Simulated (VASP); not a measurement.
A run of VASP 6.6.1 is set up as follows.

File INCAR:

```
SYSTEM = Te2Pt
  PREC = Accurate
  ENCUT = 400
  EDIFF = 1E-6
  ISMEAR = 0
  SIGMA = 0.02
  LREAL = .False.
  LASPH = .True.
  NELM = 120
  ALGO = Normal
  ISIF = 2
  LWAVE = .False.
  LCHARG = .False.
  LDIPOL = .True.
  IDIPOL = 3
  DIPOL = 0.5 0.5 0.500
  GGA = PE
  IVDW = 12
  NBANDS = 18
  GGA_COMPAT = .False.
  NELMDL = -8
```

Contents of KPOINTS:

```
regular mesh
0
Gamma
  9 9 1
  0 0 0
```

Contents of POSCAR:

```
Te2Pt
1.0
    3.7350000000      0.0000000000      0.0000000000
   -1.8675000000      3.2346048831      0.0000000000
    0.0000000000      0.0000000000     32.0000000000
Pt Te
1 2
Direct
    0.0000000000      0.0000000000      0.5000000000
    0.3333333333      0.6666666667      0.5451562500
    0.6666666667      0.3333333333      0.4548437500
```

Potentials or basis: VASP PAW PBE potentials, release 64 (Pt, Te).

The run is started by

```bash
$ cat potpaw_PBE.64/Pt/POTCAR potpaw_PBE.64/Te/POTCAR > POTCAR
$ mpirun -np 1 vasp_std > vasp.out
```

Task: Estimate the dispersion energy per atom.

Result: -0.390 eV.

Task: Estimate the largest force.

Result: 1.290 eV/Å.

Forces on the atoms (eV/Å):
```
Pt   0.000  0.000  0.000
Te   0.000  0.000  1.290
Te   0.000  0.000 -1.290
```

Cost: the PBE+D3(BJ) single point behind this (3 atoms in its input) took 88 s on one MPI rank of Intel Xeon 8481C. The host was shared with other jobs, which can slow a run.
